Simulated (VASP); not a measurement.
# Cr (Im-3m) in VASP: further runs

Runs on Cr. Level: PBE. Tasks: single point.

All numbers are computed with VASP 6.6.1; they aren't measurements. Logs are shortened: lines on timing, memory, paths and dates and some standing lists are left out, and cuts for length are marked.

## Step 1: The cell of the first run

Symmetry: Im-3m, No. 229, cubic system. The conventional cell has a = 2.849 Å, b = 2.849 Å, c = 2.849 Å, α = 90.00°, β = 90.00°, γ = 90.00°. Cr (site symmetry m-3m) has 14 Cr at 2.47 to 2.85 Å within 3.3 Å.

## Step 2: Single point, PBE

Contents of INCAR:

```
PREC     = Accurate       # precision mode
ENCUT    = 520            # plane-wave cutoff, eV
EDIFF    = 1E-6           # SCF threshold, eV
ISMEAR   = 1              # smearing method
SIGMA    = 0.6            # smearing width, eV
LREAL    = F              # projectors in reciprocal space
LASPH    = T              # aspherical terms in the spheres
NELM     = 80             # most SCF steps
ALGO     = Normal         # electronic algorithm
ISIF     = 2              # what is computed and relaxed
LWAVE    = F              # write WAVECAR
LCHARG   = F              # write CHGCAR
GGA      = PE             # functional
NBANDS   = 12             # bands
```

Contents of KPOINTS:

```
regular mesh
0
Gamma
  15 15 15
```

Contents of POSCAR:

```
Cr
1.0
   -1.4243177237      1.4243177237      1.4243177237
    1.4243177237     -1.4243177237      1.4243177237
    1.4243177237      1.4243177237     -1.4243177237
Cr
1
Direct
    0.0000000000      0.0000000000      0.0000000000
```

Potentials or basis: VASP PAW PBE potentials, release 64 (Cr_pv).

Started as:

```bash
$ cat potpaw_PBE.64/Cr_pv/POTCAR > POTCAR
$ mpirun -np 1 vasp_std > vasp.out
```

OUTCAR:

```text
PREC = Accurate
   ENCUT = 520
   EDIFF = 1E-6
   ISMEAR = 1
   LREAL = F
   LASPH = T
   NELM = 80
   ISIF = 2
   GGA = PE

 ion  position               nearest neighbor table
   1  0.000  0.000  0.000-

  LATTYP: Found a body centered cubic cell.
 ALAT       =     2.8486354474

  Lattice vectors:

 A1 = (  -1.4243177237,   1.4243177237,   1.4243177237)
 A2 = (   1.4243177237,  -1.4243177237,   1.4243177237)
 A3 = (   1.4243177237,   1.4243177237,  -1.4243177237)

Analysis of symmetry for initial positions (statically):
=====================================================================
 Subroutine PRICEL returns:
 Original cell was already a primitive cell.

 Routine SETGRP: Setting up the symmetry group for a
 body centered cubic supercell.

 Subroutine GETGRP returns: Found 48 space group operations
 (whereof 48 operations were pure point group operations)
 out of a pool of 48 trial point group operations.

The static configuration has the point symmetry O_h .

Analysis of symmetry for dynamics (positions and initial velocities):
=====================================================================
 Subroutine PRICEL returns:
 Original cell was already a primitive cell.

 Routine SETGRP: Setting up the symmetry group for a
 body centered cubic supercell.

 Subroutine GETGRP returns: Found 48 space group operations
 (whereof 48 operations were pure point group operations)
 out of a pool of 48 trial point group operations.

The dynamic configuration has the point symmetry O_h .

 Subroutine INISYM returns: Found 48 space group operations
 (whereof 48 operations are pure point group operations),
 and found     1 'primitive' translations

----------------------------------------------------------------------------------------

                                     Primitive cell

  volume of cell :      11.5579

  direct lattice vectors                    reciprocal lattice vectors
    -1.424317724  1.424317724  1.424317724     0.000000000  0.351045270  0.351045270
     1.424317724 -1.424317724  1.424317724     0.351045270  0.000000000  0.351045270
     1.424317724  1.424317724 -1.424317724     0.351045270  0.351045270  0.000000000

  length of vectors
     2.466990664  2.466990664  2.466990664     0.496452982  0.496452982  0.496452982

  position of ions in fractional coordinates (direct lattice)
     0.000000000  0.000000000  0.000000000

  ion indices of the primitive-cell ions
   primitive index   ion index
                 1           1

----------------------------------------------------------------------------------------

 KPOINTS: regular mesh

Automatic generation of k-mesh.
 Grid dimensions read from file:
 generate k-points for:   15   15   15

 Generating k-lattice:

  Cartesian coordinates                     Fractional coordinates (reciprocal lattice)
     0.000000000  0.023403018  0.023403018     0.066666667  0.000000000  0.000000000
     0.023403018  0.000000000  0.023403018     0.000000000  0.066666667  0.000000000
     0.023403018  0.023403018  0.000000000     0.000000000  0.000000000  0.066666667

  Length of vectors
     0.033096865  0.033096865  0.033096865

  Shift w.r.t. Gamma in fractional coordinates (k-lattice)
     0.000000000  0.000000000  0.000000000

 Subroutine IBZKPT returns following result:
 ===========================================

 Found    120 irreducible k-points:

 Following reciprocal coordinates:
            Coordinates               Weight
  0.000000  0.000000  0.000000      1.000000
  0.066667  0.000000  0.000000     12.000000
  0.133333  0.000000  0.000000     12.000000
  0.200000  0.000000  0.000000     12.000000
  0.266667  0.000000  0.000000     12.000000
  0.333333  0.000000  0.000000     12.000000
[... 16 lines left out ...]
  0.333333  0.200000 -0.000000     48.000000
  0.400000  0.200000  0.000000     24.000000
 [... further k-points ...]
   k-points           NKPTS =    120   k-points in BZ     NKDIM =    120   number of bands    NBANDS=     12
   number of dos      NEDOS =    301   number of ions     NIONS =      1
   total plane-waves  NPLWV =   5832
   dimension x,y,z NGX =    18 NGY =   18 NGZ =   18
   dimension x,y,z NGXF=    36 NGYF=   36 NGZF=   36
   ions per type =               1
   NGX,Y,Z   is equivalent  to a cutoff of  12.13, 12.13, 12.13 a.u.
   NGXF,Y,Z  is equivalent  to a cutoff of  24.26, 24.26, 24.26 a.u.
 SYSTEM =  unknown system
   PREC   = accura    normal or accurate (medium, high low for compatibility)
   ISTART =      0    job   : 0-new  1-cont  2-samecut
   ICHARG =      2    charge: 1-file 2-atom 10-const
   ISPIN  =      1    spin polarized calculation?
   LNONCOLLINEAR =      F non collinear calculations
   LSORBIT =      F    spin-orbit coupling
   LASPH  =      T    aspherical Exc in radial PAW
   ENCUT  =  520.0 eV  38.22 Ry    6.18 a.u.   4.59  4.59  4.59*2*pi/ulx,y,z
   NELM   =     80;   NELMIN=  2; NELMDL= -5     # of ELM steps
   EDIFF  = 0.1E-05   stopping-criterion for ELM
   LREAL  =      F    real-space projection
   EDIFFG = 0.1E-04   stopping-criterion for IOM
   NSW    =      0    number of steps for IOM
   IBRION =     -1    ionic relax: 0-MD 1-quasi-New 2-CG
   NFREE  =      0    steps in history (QN), initial steepest desc. (CG)
   ISIF   =      2    stress and relaxation
   ISYM   =      2    0-nonsym 1-usesym 2-fastsym
   POTIM  = 0.5000    time-step for ionic-motion
   TEBEG  =    0.0;   TEEND  =   0.0 temperature during run
   PSTRESS=    0.0 pullay stress
   NELECT =      12.0000    total number of electrons
   NUPDOWN=      -1.0000    fix difference up-down
   EMIN   =  10.00;   EMAX   =-10.00  energy-range for DOS
   EFERMI =   0.00;   METHOD = LEGACY
   ISMEAR =     1;   SIGMA  =   0.60  broadening in eV -4-tet -1-fermi 0-gaus
   EFERMI_NEDOS =   21; number of points for ismear=-14 and -15
   IALGO  =     38    algorithm
   IMIX   =      4    mixing-type and parameters
     AMIX     =   0.40;   BMIX     =  1.00
     AMIX_MAG =   1.60;   BMIX_MAG =  1.00
  volume/ion in A,a.u.               =      11.56        78.00
  Fermi-wavevector in a.u.,A,eV,Ry     =   1.657709  3.132616 37.388811  2.748000
  Thomas-Fermi vector in A             =   2.745415
   LORBIT       =      0    0 simple, 1 ext, 2 COOP (PROOUT), +10 PAW based schemes
   GGA     = PE    functional components
   LHFCALC =     F    Hartree Fock is set to
   AEXX    =    0.0000 exact exchange contribution
   IVDW    =     0    specifies the selected vdW correction
   LEPSILON=     F    determine dielectric tensor
   LRPA    =     F    only Hartree local field effects (RPA)
 non-spin polarized calculation
 Methfessel and Paxton  Order N= 1 SIGMA  =   0.60
  energy-cutoff  :      520.00
  volume of cell :       11.56
 maximum number of plane-waves:       324
   NGX =  9   NGY =  9   NGZ =  9

 number of electron      11.9999993 magnetization

 Free energy of the ion-electron system (eV)
  ---------------------------------------------------
  ext. energy  EPLUGINS =         0.00000000
  ---------------------------------------------------
  free energy    TOTEN  =        -9.50574899 eV

  energy without entropy =       -9.53875482  energy(sigma->0) =       -9.51675093

 E-fermi :  10.9645     XC(G=0): -13.6708

 val. band max:       10.9627856991   @ k =   0.0667   0.0667   0.0667
 cond. band min:      10.9704289766   @ k =   0.1333   0.0667   0.0000
 fundamental gap:      0.0076432775
 Fermi energy:        10.9645410934

 k-point     1 :       0.0000    0.0000    0.0000
  band No.  band energies     occupation
      1     -31.7708      2.00000
      2     -31.7708      2.00000
      3     -31.7708      2.00000
      4       3.1086      2.00000
      5      10.0483      2.05285
      6      10.0483      2.05285
      7      10.0483      2.05285
      8      12.0998     -0.02230
      9      12.0998     -0.02230
     10      18.0613     -0.00000
     11      33.2617      0.00000
     12      33.2617      0.00000

 k-point     2 :       0.0667    0.0000    0.0000
  band No.  band energies     occupation
      1     -31.8121      2.00000
      2     -31.7834      2.00000
      3     -31.7710      2.00000
      4       3.3036      2.00000
      5       9.9730      2.04131
      6      10.0354      2.05088
      7      10.1801      2.06904
      8      12.0162     -0.03263
      9      12.1052     -0.02172
     10      18.0613     -0.00000
     11      32.8025      0.00000
     12      33.2019      0.00000

 k-point     3 :       0.1333    0.0000    0.0000
  band No.  band energies     occupation
      1     -31.9279      2.00000
      2     -31.8191      2.00000
      3     -31.7717      2.00000
      4       3.8642      2.00000
      5       9.7651      2.01604
      6       9.9682      2.04059
      7      10.5632      1.89711
      8      11.8431     -0.05842
      9      12.1245     -0.01972
     10      18.0612     -0.00000
     11      31.5095      0.00000
     12      32.8246      0.00000

 k-point     4 :       0.2000    0.0000    0.0000
  band No.  band energies     occupation
      1     -32.0960      2.00000
      2     -31.8713      2.00000
      3     -31.7728      2.00000
      4       4.7061      2.00000
      5       9.4712      2.00243
      6       9.8194      2.02125
      7      11.1586      0.48299
      8      11.7453     -0.06929
      9      12.1645     -0.01600
     10      18.0610     -0.00000
     11      29.5443      0.00000
     12      31.8938      0.00000

 k-point     5 :       0.2667    0.0000    0.0000
  band No.  band energies     occupation
      1     -32.2856      2.00000
      2     -31.9309      2.00000
      3     -31.7741      2.00000
      4       5.6359      2.00000
      5       9.1498      2.00016
      6       9.7405      2.01402
      7      11.7961     -0.06455
      8      11.8972     -0.05034
      9      12.2281     -0.01118
     10      18.0605     -0.00000
     11      27.1662      0.00000
     12      30.6537      0.00000
[... 228 lines left out ...]
      1     -32.4305      2.00000
      2     -32.0145      2.00000
      3     -31.8419      2.00000
      4       6.8908      2.00000
      5       8.8567      2.00001
      6       9.2336      2.00035
      7      11.6656     -0.06986
      8      12.4826     -0.00202
      9      13.5313     -0.00000
     10      18.0599     -0.00000
     11      26.0545      0.00000
     12      26.8406      0.00000

 k-point    22 :       0.2667    0.2000   -0.0000
  band No.  band energies     occupation
      1     -32.5096      2.00000
      2     -32.0970      2.00000
      3     -31.8540      2.00000
      4       7.3690      2.00000
      5       8.6664      2.00000
      6       9.3807      2.00121
      7      11.8218     -0.06134
      8      12.5626     -0.00108
      9      14.7168     -0.00000
     10      18.0591     -0.00000
     11      23.9173      0.00000
     12      25.6848      0.00000

 k-point    23 :       0.3333    0.2000   -0.0000
  band No.  band energies     occupation
      1     -32.5556      2.00000
      2     -32.1624      2.00000
      3     -31.8598      2.00000
      4       7.4409      2.00000
      5       8.6155      2.00000
      6       9.6883      2.01038
      7      11.9881     -0.03657
      8      12.6409     -0.00056
      9      15.9550     -0.00000
     10      18.0572     -0.00000
     11      21.8159     -0.00000
     12      25.0744      0.00000

 k-point    24 :       0.4000    0.2000    0.0000
  band No.  band energies     occupation
      1     -32.5703      2.00000
      2     -32.1873      2.00000
      3     -31.8616      2.00000
      4       7.4201      2.00000
      5       8.6056      2.00000
      6       9.8370      2.02316
      7      12.0501     -0.02815
      8      12.6917     -0.00036
      9      16.6615     -0.00000
     10      18.0542     -0.00000
     11      20.7912     -0.00000
     12      24.8599      0.00000

 [... further k-points ...]
[... 5 lines left out ...]
  --------------------------------------------------------------------------------------
  -------------------------------------------------------------------------------------
  Total       -0.0837813     -0.0837813     -0.0837813      0.0000000     -0.0000000      0.0000000
  in kB      -11.6138783    -11.6138783    -11.6138783      0.0000000     -0.0000000      0.0000000
  external PRESSURE =     -11.6138783 kB  Pullay stress =       0.0000000 kB

 VOLUME and BASIS-vectors are now :
 -----------------------------------------------------------------------------
  energy-cutoff  :      520.00
  volume of cell :       11.56
      direct lattice vectors                 reciprocal lattice vectors
    -1.424317724  1.424317724  1.424317724     0.000000000  0.351045270  0.351045270
     1.424317724 -1.424317724  1.424317724     0.351045270  0.000000000  0.351045270
     1.424317724  1.424317724 -1.424317724     0.351045270  0.351045270  0.000000000

 POSITION                                       TOTAL-FORCE (eV/Angst)
 -----------------------------------------------------------------------------------
      0.00000      0.00000      0.00000         0.000000      0.000000      0.000000
 -----------------------------------------------------------------------------------
    total drift:                                0.000000      0.000000      0.000000

  FREE ENERGIE OF THE ION-ELECTRON SYSTEM (eV)
  ---------------------------------------------------
  free  energy   TOTEN  =        -9.5057489897 eV

  energy  without entropy=       -9.5387548233  energy(sigma->0) =       -9.51675093
```

Run time: 10 s. Hardware: 1 thread of Intel Xeon 6975P-C, shared host; peak memory 0.13 GiB.

Results:

* Free energy: -9.5057 eV
* Pressure: -1.2 GPa
* Band gap on the k mesh: zero (band 6 reaches 13.27 eV, above the bottom of band 7 at 10.05 eV)

Levels at points of the mesh, in eV from the Fermi level:
| k point | band 2 | band 3 | band 4 | band 5 | band 6 | band 7 | band 8 | band 9 | band 10 | band 11 |
| --- | --- | --- | --- | --- | --- | --- | --- | --- | --- | --- |
| (0.00, 0.00, 0.00) | -42.74 | -42.74 | -7.86 | -0.92 | -0.92 | -0.92 | 1.14 | 1.14 | 7.10 | 22.30 |

Caveat: the run has no spin polarisation. Spin polarisation is off, so any magnetic state and its effect on volume and gap are missing.

[end of part 1 of 3]
